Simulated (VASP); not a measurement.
# Si3Ge in VASP: notebook, part 2 of 2

VASP 6.6.1. The steps go on from the part before.

## (3) Single point, PBE

File INCAR:

```
PREC = Accurate ; ENCUT = 500
EDIFF = 1E-6 ; ISMEAR = 0
SIGMA = 0.2 ; LREAL = F
LASPH = T ; NELM = 120
ALGO = Normal ; ISIF = 2
LWAVE = F ; LCHARG = F
GGA = PE ; NBANDS = 21
GGA_COMPAT = F
```

File KPOINTS:

```
Automatic mesh
0
Gamma
  6 6 6
```

File POSCAR:

```
Si3Ge
1.0
   -2.5758763242      2.5758763242      2.5660085330
    2.5758763242     -2.5758763242      2.5660085330
    2.5758763242      2.5758763242     -2.5660085330
Si Ge
3 1
Direct
    0.5000000000      0.0000000000      0.5000000000
    0.0000000000      0.5000000000      0.5000000000
    0.0000000000      0.0000000000      0.0000000000
    0.5000000000      0.5000000000      0.0000000000
```

Potentials or basis: VASP PAW PBE potentials, release 64 (Si, Ge_d).

On the command line:

```console
$ cat potpaw_PBE.64/Si/POTCAR potpaw_PBE.64/Ge_d/POTCAR > POTCAR
$ mpirun -np 1 vasp_std > vasp.out
```

OUTCAR:

```text
PREC = Accurate
   ENCUT = 500
   EDIFF = 1E-6
   ISMEAR = 0
   LREAL = F
   LASPH = T
   NELM = 120
   ISIF = 2
   GGA = PE

 ion  position               nearest neighbor table
   1  0.500  0.000  0.500-   2 2.57   2 2.57   4 2.58   4 2.58   3 2.58   3 2.58
   2  0.000  0.500  0.500-   1 2.57   1 2.57   4 2.58   3 2.58   4 2.58   3 2.58
   3  0.000  0.000  0.000-   4 2.57   4 2.57   1 2.58   2 2.58   1 2.58   2 2.58
   4  0.500  0.500  0.000-   3 2.57   3 2.57   1 2.58   1 2.58   2 2.58   2 2.58

  LATTYP: Found a body centered tetragonal cell.
 ALAT       =     5.1517526484
 C/A-ratio  =     0.9961691518

  Lattice vectors:

 A1 = (  -2.5758763242,   2.5758763242,   2.5660085330)
 A2 = (   2.5758763242,  -2.5758763242,   2.5660085330)
 A3 = (   2.5758763242,   2.5758763242,  -2.5660085330)

Analysis of symmetry for initial positions (statically):
=====================================================================
 Subroutine PRICEL returns:
 Original cell was already a primitive cell.

 Routine SETGRP: Setting up the symmetry group for a
 body centered tetragonal supercell.

 Subroutine GETGRP returns: Found 16 space group operations
 (whereof 16 operations were pure point group operations)
 out of a pool of 16 trial point group operations.

The static configuration has the point symmetry D_4h.

Analysis of symmetry for dynamics (positions and initial velocities):
=====================================================================
 Subroutine PRICEL returns:
 Original cell was already a primitive cell.

 Routine SETGRP: Setting up the symmetry group for a
 body centered tetragonal supercell.

 Subroutine GETGRP returns: Found 16 space group operations
 (whereof 16 operations were pure point group operations)
 out of a pool of 16 trial point group operations.

[... 120 lines left out ...]
   EFERMI_NEDOS =   21; number of points for ismear=-14 and -15
   IALGO  =     38    algorithm
   IMIX   =      4    mixing-type and parameters
     AMIX     =   0.40;   BMIX     =  1.00
     AMIX_MAG =   1.60;   BMIX_MAG =  1.00
  volume/ion in A,a.u.               =      17.03       114.90
  Fermi-wavevector in a.u.,A,eV,Ry     =   1.187617  2.244272 19.190137  1.410435
  Thomas-Fermi vector in A             =   2.323765
   LORBIT       =      0    0 simple, 1 ext, 2 COOP (PROOUT), +10 PAW based schemes
   GGA     = PE    functional components
   LHFCALC =     F    Hartree Fock is set to
   AEXX    =    0.0000 exact exchange contribution
   IVDW    =     0    specifies the selected vdW correction
   LEPSILON=     F    determine dielectric tensor
   LRPA    =     F    only Hartree local field effects (RPA)
 non-spin polarized calculation
 Gauss-broadening in eV      SIGMA  =   0.20
  energy-cutoff  :      500.00
  volume of cell :       68.10
 maximum number of plane-waves:      1750
   NGX = 17   NGY = 17   NGZ = 17

 number of electron      26.0000010 magnetization

 Free energy of the ion-electron system (eV)
  ---------------------------------------------------
  ext. energy  EPLUGINS =         0.00000000
  ---------------------------------------------------
  free energy    TOTEN  =       -19.32873991 eV

  energy without entropy =      -19.29216441  energy(sigma->0) =      -19.31045216

 E-fermi :   7.6514     XC(G=0): -10.7405

 val. band max:        7.6054249524   @ k =   0.5000   0.0000  -0.0000
 cond. band min:       7.7226606365   @ k =   0.1667   0.1667   0.1667
 fundamental gap:      0.1172356841
 Fermi energy:         7.6513708131

 k-point     1 :       0.0000    0.0000    0.0000
  band No.  band energies     occupation
      1     -16.7745      2.00000
      2     -16.7736      2.00000
      3     -16.7421      2.00000
      4     -16.7421      2.00000
      5     -16.7421      2.00000
      6      -5.4599      2.00000
[... 565 lines left out ...]
     20      14.7710      0.00000
     21      15.3431      0.00000

 [... further k-points ...]

------------------------ aborting loop because EDIFF is reached ----------------------------------------

  FORCE on cell =-STRESS in cart. coord.  units (eV):
  Direction    XX          YY          ZZ          XY          YZ          ZX
  --------------------------------------------------------------------------------------
  -------------------------------------------------------------------------------------
  Total       -0.0573584     -0.0573584      0.0360173      0.0000000      0.0000000      0.0000000
  in kB       -1.3493954     -1.3493954      0.8473318      0.0000000      0.0000000      0.0000000
  external PRESSURE =      -0.6171530 kB  Pullay stress =       0.0000000 kB

 VOLUME and BASIS-vectors are now :
 -----------------------------------------------------------------------------
  energy-cutoff  :      500.00
  volume of cell :       68.10
      direct lattice vectors                 reciprocal lattice vectors
    -2.575876324  2.575876324  2.566008533     0.000000000  0.194108698  0.194855159
     2.575876324 -2.575876324  2.566008533     0.194108698  0.000000000  0.194855159
     2.575876324  2.575876324 -2.566008533     0.194108698  0.194108698  0.000000000

 POSITION                                       TOTAL-FORCE (eV/Angst)
 -----------------------------------------------------------------------------------
      0.00000      2.57588      0.00000         0.000000      0.000000      0.000000
      2.57588      0.00000      0.00000         0.000000     -0.000000     -0.000000
      0.00000      0.00000      0.00000         0.000000     -0.000000      0.000000
      0.00000      0.00000      2.56601        -0.000000     -0.000000      0.000000
 -----------------------------------------------------------------------------------
    total drift:                               -0.000000      0.000000     -0.000000

  FREE ENERGIE OF THE ION-ELECTRON SYSTEM (eV)
  ---------------------------------------------------
  free  energy   TOTEN  =       -19.3287399067 eV

  energy  without entropy=      -19.2921644061  energy(sigma->0) =      -19.31045216
```

OSZICAR:

```text
N       E                     dE             d eps       ncg     rms          rms(c)
DAV:   1     0.147774327172E+03    0.14777E+03   -0.11916E+04  1559   0.209E+03
DAV:   2     0.710113989052E+00   -0.14706E+03   -0.14053E+03  1349   0.538E+02
DAV:   3    -0.187352396585E+02   -0.19445E+02   -0.19143E+02  1522   0.997E+01
DAV:   4    -0.193267927966E+02   -0.59155E+00   -0.59029E+00  1523   0.176E+01
DAV:   5    -0.193389387501E+02   -0.12146E-01   -0.12144E-01  1612   0.297E+00    0.463E+00
DAV:   6    -0.193288673114E+02    0.10071E-01   -0.34924E-02  1704   0.230E+00    0.270E+00
DAV:   7    -0.193286115115E+02    0.25580E-03   -0.22397E-02  1727   0.133E+00    0.235E-01
DAV:   8    -0.193285963664E+02    0.15145E-04   -0.27742E-03  1696   0.636E-01    0.130E-01
DAV:   9    -0.193287381027E+02   -0.14174E-03   -0.23689E-04  1464   0.102E-01    0.643E-02
DAV:  10    -0.193287398482E+02   -0.17456E-05   -0.74432E-06  1613   0.201E-02    0.231E-02
DAV:  11    -0.193287399067E+02   -0.58477E-07   -0.18536E-06  1127   0.132E-02
   1 F= -.19328740E+02 E0= -.19310452E+02  d E =-.365755E-01
```

stdout:

```text
POSCAR found type information on POSCAR SiGe
 POSCAR found :  2 types and       4 ions
 scaLAPACK will be used
 LDA part: xc-table for (Slater+PW92), standard interpolation
 POSCAR, INCAR and KPOINTS ok, starting setup
 FFT: planning ... GRIDC
 FFT: planning ... GRID_SOFT
 FFT: planning ... GRID
 WAVECAR not read
 entering main loop
```

Wall time 21 s (1 thread of Intel Xeon 8481C, shared host); peak memory 0.19 GiB.

What came out:

- Free energy: -19.3287 eV
- Pressure: -0.1 GPa
- Band gap on the k mesh: zero (bands 13 and 14 overlap by 3.26 eV)

Levels at points of the mesh, in eV from the Fermi level:
| k point | band 11 | band 12 | band 13 | band 14 | band 15 | band 16 |
| --- | --- | --- | --- | --- | --- | --- |
| (0.00, 0.00, 0.00) | -2.81 | -2.81 | -2.81 | -2.76 | -2.76 | 1.96 |
| (0.50, 0.00, 0.00) | -3.80 | -0.18 | -0.05 | 1.28 | 1.39 | 3.02 |
| (0.50, 0.50, 0.00) | -3.81 | -0.22 | -0.08 | 1.22 | 1.33 | 3.04 |
| (0.50, 0.50, 0.50) | -6.29 | 0.43 | 0.50 | 0.50 | 2.47 | 5.56 |

The gap in the log of VASP goes by the Fermi energy; the results here count the filled bands.